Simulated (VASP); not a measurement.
# BN (P6_3/mmc) in VASP: a series of runs, part 2 of 4

VASP 6.6.1.

**3. Vibrations by perturbation theory, LDA**

This run uses another cell than the first one, of 8.71 Å³/atom.

The input, INCAR:

```
SYSTEM = BN
  PREC = Accurate
  ENCUT = 520
  EDIFF = 1E-8
  ISMEAR = 0
  SIGMA = 0.01
  LREAL = .False.
  LASPH = .True.
  NELM = 80
  ALGO = Normal
  ISIF = 2
  LWAVE = .False.
  LCHARG = .False.
  IBRION = 8
  NSW = 1
```

The input, KPOINTS:

```
regular mesh
0
Gamma
  8 8 4
  0 0 0
```

The input, POSCAR:

```
BN
1.0
    2.4889415616      0.0000000000      0.0000000000
   -1.2444707808      2.1554866209      0.0000000000
    0.0000000000      0.0000000000      6.4944880073
B N
2 2
Direct
    0.3333333333      0.6666666667      0.2500000000
    0.6666666667      0.3333333333      0.7500000000
    0.3333333333      0.6666666667      0.7500000000
    0.6666666667      0.3333333333      0.2500000000
```

Potentials or basis: VASP PAW LDA potentials, release 64 (B, N).

Launch:

```
cat potpaw_LDA.64/B/POTCAR potpaw_LDA.64/N/POTCAR > POTCAR
mpirun -np 1 vasp_std > vasp.out
```

OUTCAR:

```text
SYSTEM = BN
   PREC = Accurate
   ENCUT = 520
   EDIFF = 1E-8
   ISMEAR = 0
   LREAL = .False.
   LASPH = .True.
   NELM = 80
   ISIF = 2
   IBRION = 8
   NSW = 1

 ion  position               nearest neighbor table
   1  0.333  0.667  0.250-   4 1.44   4 1.44   4 1.44
   2  0.667  0.333  0.750-   3 1.44   3 1.44   3 1.44
   3  0.333  0.667  0.750-   2 1.44   2 1.44   2 1.44
   4  0.667  0.333  0.250-   1 1.44   1 1.44   1 1.44

  LATTYP: Found a hexagonal cell.
 ALAT       =     2.4889415616
 C/A-ratio  =     2.6093372812

  Lattice vectors:

 A1 = (   2.4889415616,   0.0000000000,   0.0000000000)
 A2 = (  -1.2444707808,   2.1554866209,   0.0000000000)
 A3 = (   0.0000000000,   0.0000000000,   6.4944880073)

Analysis of symmetry for initial positions (statically):
=====================================================================
 Subroutine PRICEL returns:
 Original cell was already a primitive cell.

 Routine SETGRP: Setting up the symmetry group for a
 hexagonal supercell.

 Subroutine GETGRP returns: Found 24 space group operations
 (whereof 12 operations were pure point group operations)
 out of a pool of 24 trial point group operations.

The static configuration has the point symmetry D_3d.
 The point group associated with its full space group is D_6h.

Analysis of symmetry for dynamics (positions and initial velocities):
=====================================================================
 Subroutine PRICEL returns:
 Original cell was already a primitive cell.

 Routine SETGRP: Setting up the symmetry group for a
 hexagonal supercell.

 Subroutine GETGRP returns: Found 24 space group operations
 (whereof 12 operations were pure point group operations)
 out of a pool of 24 trial point group operations.

The dynamic configuration has the point symmetry D_3d.
 The point group associated with its full space group is D_6h.

 Subroutine INISYM returns: Found 24 space group operations
 (whereof 12 operations are pure point group operations),
 and found     1 'primitive' translations

----------------------------------------------------------------------------------------

                                     Primitive cell

  volume of cell :      34.8422

  direct lattice vectors                    reciprocal lattice vectors
     2.488941562  0.000000000  0.000000000     0.401777211  0.231966181  0.000000000
    -1.244470781  2.155486621  0.000000000     0.000000000  0.463932362  0.000000000
     0.000000000  0.000000000  6.494488007     0.000000000  0.000000000  0.153976726
[... 519 lines left out ...]
 -----------------------------------------------------------------------------
  energy-cutoff  :      520.00
  volume of cell :       34.84
      direct lattice vectors                 reciprocal lattice vectors
     2.488941562  0.000000000  0.000000000     0.401777211  0.231966181  0.000000000
    -1.244470781  2.155486621  0.000000000     0.000000000  0.463932362  0.000000000
     0.000000000  0.000000000  6.494488007     0.000000000  0.000000000  0.153976726

 POSITION                                       TOTAL-FORCE (eV/Angst)
 -----------------------------------------------------------------------------------
     -0.00000      1.43699      1.62362        -0.000000     -0.000000      0.000000
      1.24447      0.71850      4.87087         0.000000     -0.000000      0.000000
     -0.00000      1.43699      4.87087         0.000000     -0.000000      0.000000
      1.24447      0.71850      1.62362        -0.000000      0.000000      0.000000
 -----------------------------------------------------------------------------------
    total drift:                               -0.000000      0.000000      0.000000

  FREE ENERGIE OF THE ION-ELECTRON SYSTEM (eV)
  ---------------------------------------------------
  free  energy   TOTEN  =       -38.5803860910 eV

  energy  without entropy=      -38.5803860910  energy(sigma->0) =      -38.58038609

[... ionic steps 2 to 9 ...]

--------------------------------------- Ionic step       10  -------------------------------------------

------------------------ aborting loop because EDIFF is reached ----------------------------------------

[... ionic steps 11 to 11 ...]

--------------------------------------- Ionic step       12  -------------------------------------------

 Free energy of the ion-electron system (eV)
  ---------------------------------------------------
  ---------------------------------------------------
  free energy    TOTEN  =        -0.26513771 eV

  energy without entropy =       -0.26513771

------------------------ aborting loop because EDIFF is reached ----------------------------------------

 INTERNAL STRAIN TENSOR  FOR ION    3  DIRECTION 3   (eV/Angst):
 -----------------------------------------------------------------------------
     0.00138  0.00000  0.00000
    -0.00000  0.00138  0.00000
     0.00000  0.00000 -0.00217

 INTERNAL STRAIN TENSOR FOR ION    4 for displacements in x,y,z  (eV/Angst):
          X           Y           Z          XY          YZ          ZX
  --------------------------------------------------------------------------------
  x     0.00000     0.00000     0.00000    13.60773     0.00000     0.00000
  y    13.60773   -13.60773    -0.00000     0.00000     0.00000     0.00000
  z    -0.00000     0.00000     0.00000     0.00000     0.00000     0.00000

 SECOND DERIVATIVES (NOT SYMMETRIZED)
 ------------------------------------
               1X          1Y          1Z          2X          2Y          2Z          3X          3Y          3Z          4X          4Y          4Z
  1X   -42.877572    0.000000    0.000000    0.001416   -0.000000    0.000000    0.018574    0.000000    0.000000   42.857583    0.000000    0.000000
  1Y    -0.000000  -42.877572    0.000000   -0.000000    0.001416    0.000000   -0.000000    0.018574    0.000000    0.000000   42.857583    0.000000
  1Z     0.000000   -0.000000  -13.753159    0.000000    0.000000    1.092719   -0.000000    0.000000   -0.923337    0.000000   -0.000000   13.583778
  2X     0.001416   -0.000000    0.000000  -42.877572    0.000000    0.000000   42.857583    0.000000    0.000000    0.018574    0.000000    0.000000
  2Y    -0.000000    0.001416    0.000000   -0.000000  -42.877572    0.000000    0.000000   42.857583    0.000000   -0.000000    0.018574    0.000000
  2Z     0.000000    0.000000    1.092719    0.000000   -0.000000  -13.753159    0.000000   -0.000000   13.583778   -0.000000    0.000000   -0.923337
  3X     0.017714   -0.000000    0.000000   42.862790    0.000000    0.000000  -42.945989    0.000000    0.000000    0.065486    0.000000    0.000000
  3Y    -0.000000    0.017714    0.000000    0.000000   42.862790    0.000000    0.000000  -42.945989    0.000000    0.000000    0.065486    0.000000
  3Z     0.000000    0.000000   -0.905952   -0.000000    0.000000   13.571133    0.000000    0.000000  -13.952234    0.000000   -0.000000    1.287054
  4X    42.862790    0.000000    0.000000    0.017714   -0.000000    0.000000    0.065486    0.000000    0.000000  -42.945989    0.000000    0.000000
  4Y     0.000000   42.862790    0.000000   -0.000000    0.017714    0.000000    0.000000    0.065486    0.000000    0.000000  -42.945989    0.000000
  4Z    -0.000000    0.000000   13.571133    0.000000    0.000000   -0.905952    0.000000   -0.000000    1.287054    0.000000    0.000000  -13.952234

 Eigenvectors and eigenvalues of the dynamical matrix
 ----------------------------------------------------

   1 f  =   41.450222 THz   260.439429 2PiTHz 1382.630595 cm-1   171.424269 meV
             X         Y         Z           dx          dy          dz
     -0.000000  1.436991  1.623622    -0.000000    0.530884   -0.000000
      1.244471  0.718496  4.870866     0.000000   -0.530884    0.000000
     -0.000000  1.436991  4.870866    -0.000000    0.467079    0.000000
      1.244471  0.718496  1.623622     0.000000   -0.467079   -0.000000
[... 71 lines left out ...]
  12 f/i=    0.002090 THz     0.013133 2PiTHz    0.069721 cm-1     0.008644 meV
             X         Y         Z           dx          dy          dz
     -0.000000  1.436991  1.623622     0.000000   -0.000000    0.466802
      1.244471  0.718496  4.870866     0.000000   -0.000000    0.466802
     -0.000000  1.436991  4.870866     0.000000   -0.000000    0.531127
      1.244471  0.718496  1.623622     0.000000   -0.000000    0.531127

--------------------------------------------------------------------------------------------------------

 ELASTIC MODULI CONTR FROM IONIC RELAXATION (kBar)
 Direction    XX          YY          ZZ          XY          YZ          ZX
 --------------------------------------------------------------------------------
 XX        -470.2982    470.2982      0.0000     -0.0000      0.0000      0.0000
 YY         470.2982   -470.2982     -0.0000      0.0000     -0.0000      0.0000
 ZZ           0.0000     -0.0000     -0.0000      0.0000     -0.0000      0.0000
 XY          -0.0000      0.0000      0.0000   -470.2982     -0.0000      0.0000
 YZ           0.0000     -0.0000     -0.0000     -0.0000     -0.0000      0.0000
 ZX           0.0000      0.0000      0.0000      0.0000      0.0000      0.0000
 --------------------------------------------------------------------------------
```

stdout:

```text
POSCAR found type information on POSCAR B N
 POSCAR found :  2 types and       4 ions
 scaLAPACK will be used
 LDA part: xc-table for (Slater(with rela. corr.)+CA(PZ))
 , standard interpolation
 POSCAR, INCAR and KPOINTS ok, starting setup
 FFT: planning ... GRIDC
 FFT: planning ... GRID_SOFT
 FFT: planning ... GRID
 WAVECAR not read
 entering main loop
 Linear response reoptimize wavefunctions to high precision
 Linear response DOF=           4
 Linear response progress:
 first order change of Fermi-energy  -0.54110E-01
 force on displaced ion       1 direction 1 : -42.878   0.009   0.000
 Linear response progress:
 first order change of Fermi-energy  -0.55383E-01
 force on displaced ion       1 direction 3 :   0.000   0.000 -13.753
 Linear response progress:
 first order change of Fermi-energy  -0.28644E-01
 force on displaced ion       3 direction 1 : -42.946   0.008   0.000
 Linear response progress:
 first order change of Fermi-energy  -0.58859E-01
 force on displaced ion       3 direction 3 :   0.000   0.000 -13.952
 Linear response finished
```

Run time: 84 s. Hardware: 1 thread of AMD EPYC 9R45 (Zen 5), shared host; peak memory 0.2 GiB.

What came out:

```yaml
Highest_phonon_frequency_at_Γ_LO-TO_splitting_left_out: 1383 cm⁻¹
```

Phonon frequencies in cm⁻¹ (negative: imaginary):
| q point | frequencies |
| --- | --- |
| (0.000, 0.000, 0.000) | 0 0 0 48 48 110 751 811 1383 1383 1383 1383 |

Caveat: the k points lie up to 0.36 Å⁻¹ apart.

**4. Vibrations by perturbation theory, LDA**

This run uses another cell than the first one, of 8.71 Å³/atom.

The input, INCAR:

```
SYSTEM = BN
PREC = Accurate
ENCUT = 520
EDIFF = 1E-8
ISMEAR = 0
SIGMA = 0.01
LREAL = .False.
LASPH = .True.
NELM = 100
ALGO = Normal
ISIF = 2
LWAVE = .False.
LCHARG = .True.
GGA = CA
NBANDS = 16
IBRION = 8
NSW = 1
LEPSILON = .True.
```

KPOINTS is that of step 3.

POSCAR is that of step 3.

Potentials or basis: VASP PAW LDA potentials, release 64 (B, N).

Launch:

```
cat potpaw_LDA.64/B/POTCAR potpaw_LDA.64/N/POTCAR > POTCAR
mpirun -np 1 vasp_std > vasp.out
```

OUTCAR:

```text
SYSTEM = BN
   PREC = Accurate
   ENCUT = 520
   EDIFF = 1E-8
   ISMEAR = 0
   LREAL = .False.
   LASPH = .True.
   NELM = 100
   ISIF = 2
   GGA = CA
   IBRION = 8
   NSW = 1
   LEPSILON = .True.

 ion  position               nearest neighbor table
   1  0.333  0.667  0.250-   4 1.44   4 1.44   4 1.44
   2  0.667  0.333  0.750-   3 1.44   3 1.44   3 1.44
   3  0.333  0.667  0.750-   2 1.44   2 1.44   2 1.44
   4  0.667  0.333  0.250-   1 1.44   1 1.44   1 1.44
[... 888 lines left out ...]
             X         Y         Z           dx          dy          dz
     -0.000000  1.436991  1.623622     0.000000    0.000000    0.466802
      1.244471  0.718496  4.870866     0.000000    0.000000    0.466802
     -0.000000  1.436991  4.870866     0.000000    0.000000    0.531127
      1.244471  0.718496  1.623622     0.000000    0.000000    0.531127

--------------------------------------------------------------------------------------------------------

 MACROSCOPIC STATIC DIELECTRIC TENSOR IONIC CONTRIBUTION
 ------------------------------------------------------
           1.772542    -0.000000    -0.000000
          -0.000000     1.772542     0.000000
          -0.000000     0.000000     0.534890
 ------------------------------------------------------

 ELASTIC MODULI CONTR FROM IONIC RELAXATION (kBar)
 Direction    XX          YY          ZZ          XY          YZ          ZX
 --------------------------------------------------------------------------------
 XX        -469.8078    469.8078     -0.0000      0.0000      0.0000      0.0000
 YY         469.8078   -469.8078      0.0000     -0.0000     -0.0000      0.0000
 ZZ          -0.0000      0.0000     -0.0000      0.0000      0.0000      0.0000
 XY           0.0000     -0.0000      0.0000   -469.8078     -0.0000      0.0000
 YZ           0.0000     -0.0000      0.0000     -0.0000     -0.0000      0.0000
 ZX           0.0000      0.0000      0.0000      0.0000      0.0000      0.0000
 --------------------------------------------------------------------------------

 PIEZOELECTRIC TENSOR IONIC CONTR  for field in x, y, z        (C/m^2)
          XX          YY          ZZ          XY          YZ          ZX
  --------------------------------------------------------------------------------
  x     0.00000    -0.00000     0.00000     0.00000    -0.00000     0.00000
  y    -0.00000     0.00000    -0.00000     0.00000     0.00000     0.00000
  z     0.00000    -0.00000    -0.00000    -0.00000     0.00000     0.00000
```

OSZICAR:

```text
N       E                     dE             d eps       ncg     rms          rms(c)
DAV:   1     0.455203681233E+02    0.45520E+02   -0.79791E+03   960   0.926E+02
DAV:   2    -0.397308967142E+02   -0.85251E+02   -0.77295E+02  1328   0.212E+02
DAV:   3    -0.426321158308E+02   -0.29012E+01   -0.28848E+01  1248   0.385E+01
DAV:   4    -0.426471144357E+02   -0.14999E-01   -0.14995E-01  1176   0.319E+00
[... 163 lines left out ...]
RMM:   7    -0.265137391641E+00    0.12989E-04   -0.91454E-08  1768   0.128E-03    0.124E-04
RMM:   8    -0.265137504205E+00   -0.11256E-06   -0.12664E-08  1978   0.199E-04    0.155E-05
RMM:   9    -0.265137694408E+00   -0.19020E-06    0.12914E-08  1861   0.360E-05    0.856E-06
RMM:  10    -0.265137744079E+00   -0.49671E-07    0.43685E-08  1982   0.271E-05    0.729E-07
RMM:  11    -0.265137739555E+00    0.45238E-08    0.93952E-08  1388   0.211E-05    0.375E-07
 Linear response finished
```

Wall time 2.6 min (1 thread of AMD EPYC 9R45 (Zen 5), shared host); peak memory 0.24 GiB.

Results:

- Electronic dielectric tensor (diagonal): 4.91, 4.91, 2.86
- Born charges (mean of the diagonal): B +2.07; N -2.07 e
- Highest phonon frequency at Γ, LO-TO splitting left out: 1383 cm⁻¹

Phonon frequencies in cm⁻¹ (negative: imaginary):
```
              q point                                  frequencies
(0.000, 0.000, 0.000)  0 0 0 48 48 110 751 811 1383 1383 1383 1383
```

Electronic dielectric tensor:
```
4.91 0.00 0.00
0.00 4.91 0.00
0.00 0.00 2.86
```

Born effective charge tensors (e):
atom 1, B
```
2.71 0.00 0.00
0.00 2.71 0.00
0.00 0.00 0.81
```
atom 2, B
```
2.71 0.00 0.00
0.00 2.71 0.00
0.00 0.00 0.81
```
atom 3, N
```
-2.71  0.00  0.00
 0.00 -2.71  0.00
 0.00  0.00 -0.81
```
atom 4, N
```
-2.71  0.00  0.00
 0.00 -2.71  0.00
 0.00  0.00 -0.81
```

Caveat: the k points lie up to 0.36 Å⁻¹ apart.

(Continued in part 3 of 4.)
